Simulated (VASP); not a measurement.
Input of a VASP 6.6.1 run:

Contents of INCAR:

```
SYSTEM = Ta
  PREC = Accurate
  ENCUT = 520
  EDIFF = 1E-7
  ISMEAR = -1
  SIGMA = 0.08
  LREAL = .FALSE.
  LASPH = .TRUE.
  NELM = 100
  ALGO = Normal
  ISIF = 2
  LWAVE = .FALSE.
  LCHARG = .FALSE.
  GGA = PE
  NBANDS = 12
```

KPOINTS

```
regular mesh
0
G
  16 16 16
  0 0 0
```

The input POSCAR:

```
Ta
1.0
   -1.6853546339      1.6604479152      1.6604479152
    1.6604479152     -1.6853546339      1.6604479152
    1.6604479152      1.6604479152     -1.6853546339
Ta
1
Direct
    0.0000000000      0.0000000000      0.0000000000
```

Potentials or basis: VASP PAW PBE potentials, release 64 (Ta_pv).

Run with:

```console
$ cat potpaw_PBE.64/Ta_pv/POTCAR > POTCAR
$ mpirun -np 1 vasp_std > vasp.out
```

Problem. What does it give for the pressure?

Solution. 0.2 GPa.

Problem. Estimate the band gap on the k mesh.

Solution. Zero (an odd number of electrons rules out a gap without spin polarisation).

Stress tensor (GPa, compression positive):
```
0.18 1.00 1.00
1.00 0.18 1.00
1.00 1.00 0.18
```

Caveat: the cell differs from its parent crystal (equal xy, yz and zx shear strains of -1.5 %); spin-orbit coupling is left out, which moves the levels of the heavy elements.

The PBE single point behind this took 88 s (wall time) on one MPI rank of Intel Xeon 8259CL. The host was shared, so the time is rough.
